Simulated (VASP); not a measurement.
# RaB (P-6m2) in VASP: further runs

The runs below take RaB through single point, relaxation of shape and atoms at fixed volume, with PBE.

All numbers are computed with VASP 6.6.1; they aren't measurements. Logs are shortened: lines on timing, memory, paths and dates and some standing lists are left out, and cuts for length are marked.

## Step 1: The cell of the first run

It takes space group P-6m2 (No. 187, hexagonal). Conventional cell: a = 4.582 Å, b = 4.582 Å, c = 4.148 Å, α = 90.00°, β = 90.00°, γ = 120.00°. Within 4.4 Å of Ra (site symmetry -6m2) lie 6 B at 3.36 Å and 2 Ra at 4.15 Å. B (site symmetry -6m2) has 6 Ra at 3.36 Å and 2 B at 4.15 Å within 4.4 Å.

## Step 2: Single point, PBE (37.70 Å³/atom)

Input file INCAR:

```
SYSTEM = RaB
  ALGO = Normal
  EDIFF = 1E-6
  ENCUT = 500
  GGA = PE
  GGA_COMPAT = .False.
  ISIF = 2
  ISMEAR = 0
  LASPH = .True.
  LCHARG = .False.
  LREAL = .False.
  LWAVE = .False.
  NBANDS = 14
  NELM = 120
  PREC = Accurate
  SIGMA = 0.05
```

Input file KPOINTS:

```
k-points
0
Gamma
  6 6 4
  0 0 0
```

Input file POSCAR:

```
RaB
1.0
    4.5816241591      0.0000000000      0.0000000000
   -2.2908120796      3.9678029124      0.0000000000
    0.0000000000      0.0000000000      4.1476461746
Ra B
1 1
Direct
    0.0000000000      0.0000000000      0.0000000000
    0.6666666667      0.3333333333      0.5000000000
```

Potentials or basis: VASP PAW PBE potentials, release 64 (Ra_sv, B).

Launch:

```console
$ cat potpaw_PBE.64/Ra_sv/POTCAR potpaw_PBE.64/B/POTCAR > POTCAR
$ mpirun -np 1 vasp_std > vasp.out
```

OUTCAR:

```text
SYSTEM = RaB
   EDIFF = 1E-6
   ENCUT = 500
   GGA = PE
   ISIF = 2
   ISMEAR = 0
   LASPH = .True.
   LREAL = .False.
   NELM = 120
   PREC = Accurate

 ion  position               nearest neighbor table
   1  0.000  0.000  0.000-
   2  0.667  0.333  0.500-

  LATTYP: Found a hexagonal cell.
 ALAT       =     4.5816241591
 C/A-ratio  =     0.9052785717

  Lattice vectors:

 A1 = (   4.5816241591,   0.0000000000,   0.0000000000)
 A2 = (  -2.2908120796,   3.9678029124,   0.0000000000)
 A3 = (   0.0000000000,   0.0000000000,   4.1476461746)

Analysis of symmetry for initial positions (statically):
=====================================================================
 Subroutine PRICEL returns:
 Original cell was already a primitive cell.

 Routine SETGRP: Setting up the symmetry group for a
 hexagonal supercell.

 Subroutine GETGRP returns: Found 12 space group operations
 (whereof 12 operations were pure point group operations)
 out of a pool of 24 trial point group operations.

The static configuration has the point symmetry D_3h.

Analysis of symmetry for dynamics (positions and initial velocities):
=====================================================================
 Subroutine PRICEL returns:
 Original cell was already a primitive cell.

 Routine SETGRP: Setting up the symmetry group for a
 hexagonal supercell.

 Subroutine GETGRP returns: Found 12 space group operations
 (whereof 12 operations were pure point group operations)
 out of a pool of 24 trial point group operations.

The dynamic configuration has the point symmetry D_3h.

 Subroutine INISYM returns: Found 12 space group operations
 (whereof 12 operations are pure point group operations),
 and found     1 'primitive' translations

----------------------------------------------------------------------------------------

                                     Primitive cell

  volume of cell :      75.4000

  direct lattice vectors                    reciprocal lattice vectors
     4.581624159  0.000000000  0.000000000     0.218263211  0.126014324  0.000000000
    -2.290812080  3.967802912  0.000000000     0.000000000  0.252028647  0.000000000
     0.000000000  0.000000000  4.147646175     0.000000000  0.000000000  0.241100605

  length of vectors
     4.581624159  4.581624159  4.147646175     0.252028647  0.252028647  0.241100605

  position of ions in fractional coordinates (direct lattice)
     0.000000000  0.000000000  0.000000000
     0.666666667  0.333333333  0.500000000

  ion indices of the primitive-cell ions
   primitive index   ion index
                 1           1
                 2           2

----------------------------------------------------------------------------------------

 KPOINTS: k-points

Automatic generation of k-mesh.
 Grid dimensions read from file:
 generate k-points for:    6    6    4

 Generating k-lattice:

  Cartesian coordinates                     Fractional coordinates (reciprocal lattice)
     0.036377202  0.021002387  0.000000000     0.166666667  0.000000000  0.000000000
     0.000000000  0.042004775  0.000000000     0.000000000  0.166666667  0.000000000
     0.000000000  0.000000000  0.060275151     0.000000000  0.000000000  0.250000000

  Length of vectors
     0.042004775  0.042004775  0.060275151

  Shift w.r.t. Gamma in fractional coordinates (k-lattice)
     0.000000000  0.000000000  0.000000000

 Subroutine IBZKPT returns following result:
 ===========================================

 Found     21 irreducible k-points:

 Following reciprocal coordinates:
            Coordinates               Weight
  0.000000  0.000000  0.000000      1.000000
  0.166667  0.000000  0.000000      6.000000
  0.333333  0.000000  0.000000      6.000000
  0.500000  0.000000  0.000000      3.000000
  0.166667  0.166667  0.000000      6.000000
  0.333333  0.166667  0.000000     12.000000
[... 13 lines left out ...]
  0.333333  0.166667  0.500000     12.000000
  0.333333  0.333333  0.500000      2.000000
   k-points           NKPTS =     21   k-points in BZ     NKDIM =     21   number of bands    NBANDS=     14
   number of dos      NEDOS =    301   number of ions     NIONS =      2
   total plane-waves  NPLWV =  38880
   dimension x,y,z NGX =    36 NGY =   36 NGZ =   30
   dimension x,y,z NGXF=    72 NGYF=   72 NGZF=   60
   ions per type =               1   1
   NGX,Y,Z   is equivalent  to a cutoff of  13.06, 13.06, 12.02 a.u.
   NGXF,Y,Z  is equivalent  to a cutoff of  26.13, 26.13, 24.05 a.u.
 SYSTEM =  RaB
   PREC   = accura    normal or accurate (medium, high low for compatibility)
   ISTART =      0    job   : 0-new  1-cont  2-samecut
   ICHARG =      2    charge: 1-file 2-atom 10-const
   ISPIN  =      1    spin polarized calculation?
   LNONCOLLINEAR =      F non collinear calculations
   LSORBIT =      F    spin-orbit coupling
   LASPH  =      T    aspherical Exc in radial PAW
   ENCUT  =  500.0 eV  36.75 Ry    6.06 a.u.   8.35  8.35  7.56*2*pi/ulx,y,z
[... 22 lines left out ...]
   GGA     = PE    functional components
   LHFCALC =     F    Hartree Fock is set to
   AEXX    =    0.0000 exact exchange contribution
   IVDW    =     0    specifies the selected vdW correction
   LEPSILON=     F    determine dielectric tensor
   LRPA    =     F    only Hartree local field effects (RPA)
 non-spin polarized calculation
 Gauss-broadening in eV      SIGMA  =   0.05
  energy-cutoff  :      500.00
  volume of cell :       75.40
 maximum number of plane-waves:      1941
 NGX is ok and might be reduce to    36
   NGX = 17   NGY = 17   NGZ = 15

 number of electron      13.0000000 magnetization

 Free energy of the ion-electron system (eV)
  ---------------------------------------------------
  ext. energy  EPLUGINS =         0.00000000
  ---------------------------------------------------
  free energy    TOTEN  =        -5.23205694 eV

  energy without entropy =       -5.22900694  energy(sigma->0) =       -5.23053194

 E-fermi :   2.3270     XC(G=0):  -8.1561

 val. band max:        2.2840480575   @ k =   0.3333   0.3333   0.0000
 cond. band min:       2.3307633610   @ k =   0.3333   0.0000   0.5000
 fundamental gap:      0.0467153035
 Fermi energy:         2.3269740294

 k-point     1 :       0.0000    0.0000    0.0000
  band No.  band energies     occupation
      1     -27.5397      2.00000
      2      -9.1011      2.00000
      3      -9.1011      2.00000
      4      -8.9900      2.00000
      5      -3.7515      2.00000
      6       2.6430      0.00000
      7       2.6430      0.00000
      8       3.5932      0.00000
      9       3.7202      0.00000
     10       4.6628      0.00000
     11       7.2859      0.00000
     12       7.2859      0.00000
     13       8.5887      0.00000
     14       8.5887      0.00000

 k-point     2 :       0.1667    0.0000    0.0000
  band No.  band energies     occupation
      1     -27.5348      2.00000
      2      -9.2620      2.00000
      3      -9.1331      2.00000
      4      -8.9720      2.00000
      5      -3.4759      2.00000
      6       1.9575      2.00000
      7       2.7960      0.00000
      8       3.5105      0.00000
      9       3.8482      0.00000
     10       5.6570      0.00000
     11       6.5556      0.00000
     12       7.3345      0.00000
     13       8.3851      0.00000
     14       8.6059      0.00000

 k-point     3 :       0.3333    0.0000    0.0000
  band No.  band energies     occupation
      1     -27.5252      2.00000
      2      -9.5501      2.00000
      3      -9.1958      2.00000
      4      -8.9356      2.00000
      5      -2.9372      2.00000
      6       1.2179      2.00000
      7       3.0756      0.00000
      8       3.1468      0.00000
      9       3.9967      0.00000
     10       6.2600      0.00000
     11       7.2511      0.00000
     12       7.7885      0.00000
     13       8.0793      0.00000
     14       8.2585      0.00000
[... 273 lines left out ...]
 k-point    20 :       0.3333    0.1667    0.5000
  band No.  band energies     occupation
      1     -27.4871      2.00000
      2      -9.6962      2.00000
      3      -9.4344      2.00000
      4      -9.1849      2.00000
      5      -2.8085      2.00000
      6       1.4662      2.00000
      7       1.7993      2.00000
      8       2.9911      0.00000
      9       4.9222      0.00000
     10       6.9321      0.00000
     11       8.0197      0.00000
     12       8.5573      0.00000
     13       9.1201      0.00000
     14       9.6757      0.00000

 k-point    21 :       0.3333    0.3333    0.5000
  band No.  band energies     occupation
      1     -27.4847      2.00000
      2      -9.6736      2.00000
      3      -9.3708      2.00000
      4      -9.3254      2.00000
      5      -2.8505      2.00000
      6       1.0995      2.00000
      7       2.0386      2.00000
      8       3.3167      0.00000
      9       5.3603      0.00000
     10       7.0093      0.00000
     11       7.5557      0.00000
     12       8.0412      0.00000
     13       9.5672      0.00000
     14       9.5870      0.00000

------------------------ aborting loop because EDIFF is reached ----------------------------------------

  FORCE on cell =-STRESS in cart. coord.  units (eV):
  Direction    XX          YY          ZZ          XY          YZ          ZX
  --------------------------------------------------------------------------------------
  -------------------------------------------------------------------------------------
  Total       -1.4967674     -1.4967674     -1.4899902      0.0000000      0.0000000      0.0000000
  in kB      -31.8048720    -31.8048720    -31.6608628      0.0000000      0.0000000      0.0000000
  external PRESSURE =     -31.7568689 kB  Pullay stress =       0.0000000 kB

 VOLUME and BASIS-vectors are now :
 -----------------------------------------------------------------------------
  energy-cutoff  :      500.00
  volume of cell :       75.40
      direct lattice vectors                 reciprocal lattice vectors
     4.581624159  0.000000000  0.000000000     0.218263211  0.126014324  0.000000000
    -2.290812080  3.967802912  0.000000000     0.000000000  0.252028647  0.000000000
     0.000000000  0.000000000  4.147646175     0.000000000  0.000000000  0.241100605

 POSITION                                       TOTAL-FORCE (eV/Angst)
 -----------------------------------------------------------------------------------
      0.00000      0.00000      0.00000        -0.000000      0.000000      0.000000
      2.29081      1.32260      2.07382         0.000000      0.000000      0.000000
 -----------------------------------------------------------------------------------
    total drift:                               -0.000000      0.000000      0.000000

  FREE ENERGIE OF THE ION-ELECTRON SYSTEM (eV)
  ---------------------------------------------------
  free  energy   TOTEN  =        -5.2320569397 eV

  energy  without entropy=       -5.2290069378  energy(sigma->0) =       -5.23053194
```

Run time: 36 s. Hardware: 1 thread of Intel Xeon 8259CL, shared host; peak memory 0.2 GiB.

What came out:

- Free energy: -5.2321 eV
- Pressure: -3.2 GPa
- Band gap on the k mesh: zero (an odd number of electrons rules out a gap without spin polarisation)

Caveat: the k points lie up to 0.38 Å⁻¹ apart, too coarse for converged energies and pressures of a metal; spin-orbit coupling is left out, which moves the levels of the heavy elements; an odd number of electrons without spin polarisation forces a metal; a magnetic or distorted state may lie lower.

## Step 3: Single point, PBE

This run uses another cell than the first one, of 38.57 Å³/atom.

Input file INCAR:

```
PREC     = Accurate       # precision mode
ENCUT    = 500            # plane-wave cutoff, eV
EDIFF    = 1E-6           # SCF threshold, eV
ISMEAR   = 0              # smearing method
SIGMA    = 0.05           # smearing width, eV
LREAL    = False          # projectors in reciprocal space
LASPH    = True           # aspherical terms in the spheres
NELM     = 120            # most SCF steps
ALGO     = Normal         # electronic algorithm
ISIF     = 2              # what is computed and relaxed
LWAVE    = False          # write WAVECAR
LCHARG   = False          # write CHGCAR
GGA      = PE             # functional
NBANDS   = 14             # bands
GGA_COMPAT= False
```

Input file KPOINTS:

```
regular mesh
0
Gamma
  6 6 4
```

Input file POSCAR:

```
RaB
1.0
    4.5932928173      0.0000000000      0.0000000000
   -2.2966464087      3.9779082668      0.0000000000
    0.0000000000      0.0000000000      4.2221364559
Ra B
1 1
Direct
    0.0000000000      0.0000000000      0.0000000000
    0.6666666667      0.3333333333      0.5000000000
```

Potentials or basis: VASP PAW PBE potentials, release 64 (Ra_sv, B).

Launch:

```console
$ cat potpaw_PBE.64/Ra_sv/POTCAR potpaw_PBE.64/B/POTCAR > POTCAR
$ mpirun -np 1 vasp_std > vasp.out
```

Run time: 35 s. Hardware: 1 thread of Intel Xeon 8259CL, shared host; peak memory 0.21 GiB.

The run converged. Its results:

| Item | Value |
| --- | --- |
| Free energy | -5.1955 eV |
| Pressure | -3.4 GPa |
| Band gap on the k mesh | zero (an odd number of electrons rules out a gap without spin polarisation) |

Stress tensor (GPa, compression positive):
```
-3.26  0.00  0.00
 0.00 -3.26  0.00
 0.00  0.00 -3.69
```

Levels at points of the mesh, in eV from the Fermi level:
```
           k point  band 3  band 4  band 5  band 6  band 7  band 8  band 9  band 10
(0.00, 0.00, 0.00)  -11.48  -11.40   -6.04    0.36    0.36    1.22    1.31     2.31
(0.50, 0.00, 0.00)  -11.60  -11.33   -5.00   -1.36    0.58    0.86    1.45     4.82
(0.00, 0.00, 0.50)  -11.40  -11.40   -4.65   -1.90    0.62    0.62    3.37     3.37
(0.50, 0.00, 0.50)  -11.87  -11.51   -5.15   -0.67   -0.22   -0.08    2.69     4.51
```

Caveat: the k points lie up to 0.37 Å⁻¹ apart, too coarse for converged energies and pressures of a metal; spin-orbit coupling is left out, which moves the levels of the heavy elements; an odd number of electrons without spin polarisation forces a metal; a magnetic or distorted state may lie lower.

## Step 4: Relaxation of shape and atoms at fixed volume, PBE (31.20 Å³/atom)

This run uses another cell than the first one, of 31.20 Å³/atom.

Input file INCAR:

```
SYSTEM = RaB
  ALGO = Normal
  EDIFF = 1E-7
  EDIFFG = -0.04
  ENCUT = 500
  GGA = PE
  GGA_COMPAT = .False.
  IBRION = 2
  ISIF = 4
  ISMEAR = 0
  LASPH = .True.
  LCHARG = .False.
  LREAL = .False.
  LWAVE = .False.
  NELM = 120
  NELMIN = 4
  NSW = 60
  PREC = Accurate
  SIGMA = 0.05
```

Input file KPOINTS:

```
k-points
0
Gamma
  6 6 4
  0 0 0
```

Input file POSCAR:

```
RaB
1.0
    4.3189730249      0.0000000000      0.0000000000
   -2.1594865125      3.7403403578      0.0000000000
    0.0000000000      0.0000000000      3.8624469643
Ra B
1 1
Direct
    0.0000000000      0.0000000000      0.0000000000
    0.6666666667      0.3333333333      0.5000000000
```

Launch:

```console
$ cat potpaw_PBE.64/Ra_sv/POTCAR potpaw_PBE.64/B/POTCAR > POTCAR
$ mpirun -np 1 vasp_std > vasp.out
```

It took 25 s on 1 thread of Intel Xeon 8259CL, shared host; peak memory 0.19 GiB.

It converged, with:

```
Free energy             : -5.3842 eV
Pressure after relaxing : 0.0 GPa
Band gap on the k mesh  : zero (an odd number of electrons rules out a gap without spin polarisation)
```

Final structure:
```
Ra B
1.0
     4.31897    0.00000    0.00000
    -2.15949    3.74034    0.00000
     0.00000    0.00000    3.86245
Ra B
1 1
Direct
  0.00000 0.00000 0.00000
  0.66667 0.33333 0.50000
```

Levels at points of the mesh, in eV from the Fermi level:
| k point | band 3 | band 4 | band 5 | band 6 | band 7 | band 8 | band 9 | band 10 |
| --- | --- | --- | --- | --- | --- | --- | --- | --- |
| (0.00, 0.00, 0.00) | -11.08 | -10.88 | -6.45 | 0.14 | 0.14 | 1.15 | 1.68 | 2.84 |
| (0.50, 0.00, 0.00) | -11.30 | -10.74 | -4.95 | -1.43 | 0.66 | 1.02 | 1.38 | 5.37 |
| (0.00, 0.00, 0.50) | -10.90 | -10.90 | -4.27 | -2.17 | 0.43 | 0.43 | 3.68 | 3.68 |
| (0.50, 0.00, 0.50) | -11.74 | -11.08 | -5.40 | -0.84 | -0.42 | -0.21 | 3.42 | 5.29 |

Caveat: the k points lie up to 0.41 Å⁻¹ apart in the final cell, too coarse for converged energies and pressures of a metal; spin-orbit coupling is left out, which moves the levels of the heavy elements; an odd number of electrons without spin polarisation forces a metal; a magnetic or distorted state may lie lower.

## Step 5: Relaxation of shape and atoms at fixed volume, PBE (32.32 Å³/atom)

This run uses another cell than the first one, of 32.32 Å³/atom.

Input file INCAR:

```
PREC = Accurate
ENCUT = 500
EDIFF = 1E-7
ISMEAR = 0
SIGMA = 0.05
LREAL = False
LASPH = True
NELM = 120
ALGO = Normal
ISIF = 4
LWAVE = False
LCHARG = False
GGA = PE
IBRION = 2
NSW = 60
EDIFFG = -0.04
GGA_COMPAT = False
NELMIN = 4
```

Input file KPOINTS:

```
Automatic mesh
0
Gamma
  6 6 4
```

Input file POSCAR:

```
RaB
1.0
    4.3525429511      0.0000000000      0.0000000000
   -2.1762714756      3.7694127667      0.0000000000
    0.0000000000      0.0000000000      3.9402638658
Ra B
1 1
Direct
    0.0000000000      0.0000000000      0.0000000000
    0.6666666667      0.3333333333      0.5000000000
```

Launch:

```console
$ cat potpaw_PBE.64/Ra_sv/POTCAR potpaw_PBE.64/B/POTCAR > POTCAR
$ mpirun -np 1 vasp_std > vasp.out
```

Run time: 48 s. Hardware: 1 thread of Intel Xeon 8259CL, shared host; peak memory 0.19 GiB.

Results (log left out):

```
Free energy               : -5.3784 eV
Energy gained by relaxing : 0.3 meV/atom
Ionic steps               : 2
Pressure after relaxing   : -0.8 GPa
Band gap on the k mesh    : zero (an odd number of electrons rules out a gap without spin polarisation)
```

Stress tensor (GPa, compression positive):
```
-0.74  0.00  0.00
 0.00 -0.74  0.00
 0.00  0.00 -1.02
```

Step by step:
| step | energy change (eV) | largest force (eV/Å) | pressure (GPa) | volume (Å³) |
| --- | --- | --- | --- | --- |
| 1 | 0.0000 | 0.0000 | -0.83 | 64.65 |
| 2 | -0.0007 | 0.0000 | -0.83 | 64.65 |

Final structure:
```cif
data_structure
_symmetry_space_group_name_H-M 'P 1'
_symmetry_Int_Tables_number 1
_cell_length_a 4.3609
_cell_length_b 4.3609
_cell_length_c 3.9251
_cell_angle_alpha 90.000
_cell_angle_beta 90.000
_cell_angle_gamma 120.000
_cell_volume 64.65
loop_
_atom_site_label
_atom_site_type_symbol
_atom_site_fract_x
_atom_site_fract_y
_atom_site_fract_z
_atom_site_occupancy
Ra1 Ra 0.00000 0.00000 0.00000 1
B1 B 0.66667 0.33333 0.50000 1
```

Levels at points of the mesh, in eV from the Fermi level:
| k point | band 4 | band 5 | band 6 | band 7 | band 8 | band 9 |
| --- | --- | --- | --- | --- | --- | --- |
| (0.00, 0.00, 0.00) | -10.97 | -6.38 | 0.19 | 0.19 | 1.18 | 1.61 |
| (0.50, 0.00, 0.00) | -10.85 | -4.96 | -1.43 | 0.64 | 0.99 | 1.40 |
| (0.00, 0.00, 0.50) | -10.98 | -4.34 | -2.12 | 0.48 | 0.48 | 3.63 |
| (0.50, 0.00, 0.50) | -11.15 | -5.35 | -0.81 | -0.34 | -0.21 | 3.28 |

Caveat: the k points lie up to 0.40 Å⁻¹ apart in the final cell, too coarse for converged energies and pressures of a metal; spin-orbit coupling is left out, which moves the levels of the heavy elements; an odd number of electrons without spin polarisation forces a metal; a magnetic or distorted state may lie lower.

## Step 6: Overview

```tsv
task	cell	gap on the mesh (eV)	pressure (GPa)
single point	a = 4.582, b = 4.582, c = 4.148 Å, angles 90.0, 90.0, 120.0°, 2 atoms	none	-3.2
single point	a = 4.593, b = 4.593, c = 4.222 Å, angles 90.0, 90.0, 120.0°, 2 atoms	none	-3.4
relaxation of shape and atoms at fixed volume	relaxed from a = 4.319, b = 4.319, c = 3.862 Å, angles 90.0, 90.0, 120.0°, 2 atoms	none	0.0
relaxation of shape and atoms at fixed volume	relaxed from a = 4.353, b = 4.353, c = 3.940 Å, angles 90.0, 90.0, 120.0°, 2 atoms	none	-0.8
```

Alike in all rows: level PBE; potentials or basis VASP PAW PBE potentials, release 64 (Ra_sv, B); no spin polarisation; k mesh 6 × 6 × 4; cutoff (eV) 500; smearing gaussian 0.05 eV.

Caveats: all runs use coarse meshes; spin-orbit coupling is left out, which moves the levels of the heavy elements; an odd number of electrons without spin polarisation forces a metal; a magnetic or distorted state may lie lower.

Absolute energies hang on the potentials; compare differences alone.

The gap in the log of VASP goes by the Fermi energy; the results here count the filled bands.